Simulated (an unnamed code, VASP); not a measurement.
# ZrS2 in VASP and in the unnamed code

```
Zr S
1.0
     3.60100    0.00000    0.00000
    -1.80050    3.11856    0.00000
     0.00000    0.00000   32.00000
Zr S
1 2
Cartesian
  0.0000 0.0000 16.0000
  0.0000 2.0790 17.6100
  0.0000 2.0790 14.3900
```

Alike in both runs: task single point; functional PBE; dispersion D3(BJ); k mesh 9 × 9 × 1; occupations gaussian, width 0.02 eV; no spin polarisation.

```csv
,VASP,unnamed code
version,VASP 6.6.1,unnamed code
potentials or method,"VASP PAW PBE potentials, release 64 (Zr_sv, S), cutoff 400 eV","scalar-relativistic, plane waves, PAW"
valence electrons in the cell,24,24
```

|  | VASP | unnamed code | unnamed code less VASP |
| --- | --- | --- | --- |
| gap on the k mesh at the Fermi level (eV) | 1.06 | 1.05 | -0.006 |
| least direct gap on the mesh (eV) | 1.30 | 1.29 | -0.009 |
| rms of the force components (eV/Å) | 0.325 | 0.325 | +0.0001 |

Atom by atom the forces differ by 0.000 eV/Å (rms over components).

Cost of the runs:

- unnamed code: 8.2 s of wall time on 1 thread of an AMD EPYC 7R43 (Zen 3), started by `dft run input.yaml --threads 1 --pin off --max-ram 3072MiB --backend cpu --events-out ev --progress --plain --runs-dir out`.

Each run was timed once on a host shared with other jobs, which can slow it. A time includes anything else that the run computed. The unnamed code was a development build. These times show the scale of the cost.
